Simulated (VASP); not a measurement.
Write the native input for VASP 6.6.1 that does the following.

```yaml
Task: single point
Functional: PBE
Potentials_or_basis: VASP PAW PBE potentials, release 64 (B, Al, P)
Cutoff: 500 eV
k_mesh: 4 × 4 × 4
Occupations: gaussian, width 0.01 eV
Spin: no spin polarisation
Dipole_correction: no
Further_INCAR_settings: ALGO = Normal; EDIFF = 1e-06; NBANDS = 16
```

The structure of AlBP2 lies in POSCAR:

```
AlBP2
1.0
    1.7037830185      0.9836795844      5.7450575057
   -1.7037830185      0.9836795844      5.7450575057
    0.0000000000     -1.9673591687      5.7450575057
B Al P
1 1 2
Direct
    0.9979405368     -0.0020594632     -0.0020594632
    0.4987257356      0.4987257356      0.4987257356
    0.3659441997      0.3659441997      0.3659441997
    0.8873895279      0.8873895279      0.8873895279
```

This cell differs from its parent crystal: volume changed by -10%.

The input as run:

INCAR

```
ALGO = Normal ; EDIFF = 1E-6
ENCUT = 500 ; GGA = PE
GGA_COMPAT = F ; ISIF = 2
ISMEAR = 0 ; LASPH = T
LCHARG = F ; LREAL = F
LWAVE = F ; NBANDS = 16
NELM = 120 ; PREC = Accurate
SIGMA = 0.01
```

KPOINTS

```
k-points
0
Gamma
  4 4 4
```

Potentials or basis: VASP PAW PBE potentials, release 64 (B, Al, P).

Run with:

```console
$ cat potpaw_PBE.64/B/POTCAR potpaw_PBE.64/Al/POTCAR potpaw_PBE.64/P/POTCAR > POTCAR
$ mpirun -np 1 vasp_std > vasp.out
```

It gave:

```yaml
Pressure: 16.5 GPa
Largest_force: 0.615 eV/Å
Band_gap_on_the_k_mesh: 0.48 eV, indirect (least direct gap 1.87 eV)
```

Caveat: the k points lie up to 0.54 Å⁻¹ apart.

It took 41 s on 1 thread of Intel(R) Xeon(R) Platinum 8488C (Sapphire Rapids) (shared host), peak memory 0.31 GiB.
